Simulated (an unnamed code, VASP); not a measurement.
## CdTe: VASP beside the unnamed code

INCAR

```
SYSTEM = CdTe
  PREC = Accurate
  ENCUT = 500
  EDIFF = 1E-6
  ISMEAR = 0
  SIGMA = 0.05
  LREAL = .False.
  LASPH = .True.
  NELM = 120
  ALGO = Normal
  ISIF = 2
  LWAVE = .False.
  LCHARG = .False.
  GGA = PS
  NBANDS = 16
  GGA_COMPAT = .False.
```

KPOINTS

```
Automatic mesh
0
Gamma
  8 8 8
  0 0 0
```

The input POSCAR:

```
CdTe
1.0
    0.0000000000      3.2852299211      3.2852299211
    3.2446715270      0.0405583941      3.2446715270
    3.2446715270      3.2446715270      0.0405583941
Cd Te
1 1
Direct
    0.0000000000      0.0000000000      0.0000000000
    0.7500000000      0.7500000000      0.7500000000
```

Input for the unnamed code:

```yaml
crystal:
  lattice:
    - [0.0, 3.2852299211, 3.2852299211]
    - [3.244671527, 0.0405583941, 3.244671527]
    - [3.244671527, 3.244671527, 0.0405583941]
  atoms:
    - { symbol: Cd, position: [0.0, 0.0, 0.0] }
    - { symbol: Te, position: [0.75, 0.75, 0.75] }
basis:
  ecutwfc: 420
kpoints:
  mp_grid: { grid: [8, 8, 8] }
hamiltonian:
  xc: pbesol
scf:
  occupations: { method: gaussian, width: 0.05 }
output:
  forces: true
  stress: true
  eigenvalues: true
```

Change from the starting cell: strain +0.0250 x Voigt [0, 0, 0, 1, 0, 0], atoms carried along.

Alike in both runs: task single point; functional PBEsol; k mesh 8 × 8 × 8; occupations gaussian, width 0.05 eV; no spin polarisation.

|  | VASP | unnamed code |
| --- | --- | --- |
| version | VASP 6.6.1 | unnamed code |
| potentials or method | VASP PAW PBE potentials, release 64 (Cd, Te), cutoff 500 eV | scalar-relativistic, plane waves, PAW |
| valence electrons in the cell | 18 | 36 |

```tsv
	VASP	unnamed code	unnamed code less VASP
gap on the k mesh at the Fermi level (eV)	0.61	0.61	-0.002
least direct gap on the mesh (eV)	0.61	0.61	-0.002
pressure (GPa)	0.2	0.0	-0.16
traceless stress, the component that is largest in VASP (GPa)	-0.95	-0.94	+0.014
rms of the force components (eV/Å)	0.085	0.083	-0.0024
```

VASP's potentials were made for PBE, not for PBEsol. Atom by atom the forces differ by 0.002 eV/Å (rms over components). The functional is the same, so the differences come from potentials, cutoffs and numerics. VASP's potentials hold 18 valence electrons a cell and the unnamed code's 36, so a difference there can come from the potentials and not from the codes.

Spin-orbit coupling is off throughout.

How long it took:

|  | VASP | unnamed code |
| --- | --- | --- |
| wall time | not given | 3.5 s |
| run on | 1 core | 1 thread |
| processor | AMD EPYC 9R45 (Zen 5) | AMD EPYC 9R45 (Zen 5) |
| launch command | `mpirun -np 1 vasp_std > vasp.out` | `dft run input.yaml --threads 1 --pin off --max-ram 2560MiB --backend cpu --events-out ev --progress --plain --runs-dir out` |

Each run was timed once on a shared host, so it is rough. A time includes anything else that the run computed. The unnamed code was a development build.
